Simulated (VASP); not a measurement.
Write the native input for VASP 6.6.1 that does the following.

| Item | Value |
| --- | --- |
| Task | single point |
| Functional | HSE06 |
| Potentials or basis | VASP PAW PBE potentials, release 64 (I) |
| Cutoff | 520 eV |
| k mesh | 4 × 4 × 6 |
| Occupations | fermi-dirac, width 0.05 eV |
| Spin | no spin polarisation |
| Dipole correction | no |
| Grid for exact exchange (PRECFOCK) | Normal |
| Further INCAR settings | ALGO = Normal; EDIFF = 1e-06; NBANDS = 10 |
| Share of exact exchange | 0.25 |
| Screening parameter | 0.2079 1/Å |

Crystal: I.

```xyz
1
Lattice="2.5383 -3.7066 0.0000 2.5383 3.7066 0.0000 -1.6209 0.0000 2.3811" Properties=species:S:1:pos:R:3 pbc="T T T"
I     1.7279    0.0000    1.1905
```

These files were run (other wordings do the same):

POSCAR

```
I
1.0
    2.5383465792     -3.7066249365      0.0000000000
    2.5383465792      3.7066249365      0.0000000000
   -1.6208748370      0.0000000000      2.3810977968
I
1
Direct
    0.5000000000      0.5000000000      0.5000000000
```

INCAR.step1

```
SYSTEM = I
  PREC = Accurate
  ENCUT = 520
  EDIFF = 1E-5
  ISMEAR = -1
  SIGMA = 0.05
  LREAL = .FALSE.
  LASPH = .TRUE.
  NELM = 100
  ALGO = Normal
  ISIF = 2
  LWAVE = .TRUE.
  LCHARG = .FALSE.
  NBANDS = 10
  GGA = PE
```

INCAR.step2

```
SYSTEM = I
  PREC = Accurate
  ENCUT = 520
  EDIFF = 1E-6
  ISMEAR = -1
  SIGMA = 0.05
  LREAL = .FALSE.
  LASPH = .TRUE.
  NELM = 100
  ALGO = Normal
  ISIF = 2
  LWAVE = .FALSE.
  LCHARG = .FALSE.
  GGA = PE
  LHFCALC = .TRUE.
  HFSCREEN = 0.2079
  PRECFOCK = Normal
  NBANDS = 10
  ISTART = 1
```

KPOINTS

```
Automatic mesh
0
G
  4 4 6
  0 0 0
```

Potentials or basis: VASP PAW PBE potentials, release 64 (I).

The run is started by

```bash
$ cat potpaw_PBE.64/I/POTCAR > POTCAR
$ cp INCAR.step1 INCAR
$ mpirun -np 1 vasp_std > vasp.out
$ cp INCAR.step2 INCAR
$ mpirun -np 1 vasp_std > vasp.out
```

Results of the run:

```yaml
Pressure: 0.1 GPa
Band_gap_on_the_k_mesh: zero (an odd number of electrons rules out a gap without spin polarisation)
```

Caveat: the k points lie up to 0.44 Å⁻¹ apart, too coarse for converged energies and pressures of a metal; the PAW data sets were made with another functional, which shifts forces and pressure a little; spin-orbit coupling is left out, which moves the levels of the heavy elements; an odd number of electrons without spin polarisation forces a metal; a magnetic or distorted state may lie lower.

Run time: 7.3 min on 1 thread of Intel(R) Xeon(R) Platinum 8488C (Sapphire Rapids), on a shared host, peak memory 0.28 GiB.
